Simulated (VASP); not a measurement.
**SnO: single point with PBEsol**

The system is SnO.

```xyz
4
Lattice="3.3550 0.0000 0.0000 0.0000 5.6741 0.0000 0.0000 0.0000 4.2220" Properties=species:S:1:pos:R:3 pbc="T T T"
Sn    0.0000    1.3159    2.1665
Sn    1.6775    4.3582    0.0555
O     0.0000    5.0570    3.1110
O     1.6775    0.6171    1.0000
```

```json
{"Program": "VASP 6.6.1", "Task": "single point", "Functional": "PBEsol", "Potentials or basis": "VASP PAW PBE potentials, release 64 (Sn_d, O)", "Cutoff": "600 eV", "k mesh": "6 × 4 × 4", "Occupations": "gaussian, width 0.1 eV", "Spin": "no spin polarisation"}
```

```
Pressure               : -2.9 GPa
Largest force          : 0.353 eV/Å
Band gap on the k mesh : 1.58 eV (least direct gap 2.33 eV)
```

Forces on the atoms (eV/Å):
```
Sn   0.000 -0.339 -0.098
Sn   0.000  0.339 -0.098
O    0.000  0.121  0.098
O    0.000 -0.121  0.098
```

Stress tensor (GPa, compression positive):
```
-3.57  0.00  0.00
 0.00 -2.62  0.00
 0.00  0.00 -2.58
```

Levels at points of the mesh, in eV from the valence-band top:
```tsv
k point	band 18	band 19	band 20	band 21	band 22	band 23
(0.00, 0.00, 0.00)	-2.64	-2.05	0.00	2.61	3.10	5.81
(0.50, 0.00, 0.00)	-2.58	-1.25	-1.25	2.53	2.53	5.48
(0.00, 0.50, 0.00)	-2.66	-1.59	-1.37	3.27	3.86	4.79
(0.50, 0.50, 0.00)	-2.65	-0.91	-0.91	1.83	1.83	6.23
(0.00, 0.00, 0.50)	-3.20	-1.66	-1.66	2.61	2.61	5.17
(0.50, 0.00, 0.50)	-3.15	-1.08	-1.08	2.06	2.06	4.56
(0.00, 0.50, 0.50)	-2.92	-1.51	-1.51	1.87	1.87	5.92
(0.50, 0.50, 0.50)	-3.43	-0.43	-0.43	2.38	2.38	4.10
```

Wall time 2.4 min on 1 thread of Oxide Virtual Turin-like Processor (shared host), peak memory 0.21 GiB.

Caveat: the PAW data sets were made with another functional, which shifts forces and pressure a little; spin-orbit coupling is left out, which moves the levels of the heavy elements. A k mesh can miss the band edges.
